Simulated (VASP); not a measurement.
TiO2, 9 atoms in the cell. The typed cell holds 9 atoms: a = 5.425 Å, b = 5.425 Å, c = 5.882 Å, α = 90.00°, β = 90.00°, γ = 120.00°.  This cell differs from its parent crystal: atom 4 (O) moved -0.020 Å along Cartesian [1 1 0].

* Program: VASP 6.6.1
* Task: single point
* Functional: LDA
* Potentials or basis: VASP PAW LDA potentials, release 64 (Ti_sv, O)
* Cutoff: 600 eV
* k mesh: 6 × 6 × 4
* Occupations: gaussian, width 0.05 eV
* Spin: no spin polarisation
* Dipole correction: no
* Further INCAR settings: ALGO = Normal; EDIFF = 1e-06; NBANDS = 46

Potentials or basis: VASP PAW LDA potentials, release 64 (Ti_sv, O).

The run is started by

```sh
$ cat potpaw_LDA.64/Ti_sv/POTCAR potpaw_LDA.64/O/POTCAR > POTCAR
$ mpirun -np 1 vasp_std > vasp.out
```

Hardware: 1 thread of AMD EPYC 7R13 Processor (Zen 3), on a shared host.

Question: How long does it take, and how much memory?

Answer: It took 13 min on 1 thread of AMD EPYC 7R13 Processor (Zen 3) (shared host), peak memory 0.55 GiB. Counts: scf iterations 15, k points 76.
